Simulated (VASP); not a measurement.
CaO, 2 atoms in the cell. The structure is cubic, space group Fm-3m (No. 225). The conventional cell has a = 4.503 Å, b = 4.503 Å, c = 4.503 Å, α = 90.00°, β = 90.00°, γ = 90.00°. Within 3.0 Å of Ca (site symmetry m-3m) lie 6 O at 2.25 Å. Within 3.0 Å of O (site symmetry m-3m) lie 6 Ca at 2.25 Å. 

- Program: VASP 6.6.1
- Task: single point
- Functional: PBE
- Potentials or basis: VASP PAW PBE potentials, release 64 (Ca_sv, O)
- Cutoff: 600 eV
- k mesh: 10 × 10 × 10
- Occupations: gaussian, width 0.02 eV
- Spin: no spin polarisation
- Dipole correction: no
- Further INCAR settings: ALGO = Normal; EDIFF = 1e-06; NBANDS = 15

Potentials or basis: VASP PAW PBE potentials, release 64 (Ca_sv, O).

Launch:

```bash
$ cat potpaw_PBE.64/Ca_sv/POTCAR potpaw_PBE.64/O/POTCAR > POTCAR
$ mpirun -np 1 vasp_std > vasp.out
```

Hardware: 1 thread of Intel Xeon 8481C, on a shared host.

Problem. How long does it take, and how much memory?

Solution. Wall time 21 s on 1 thread of Intel Xeon 8481C, with other jobs on the host, peak memory 0.17 GiB. Counts: scf iterations 13, k points 47.
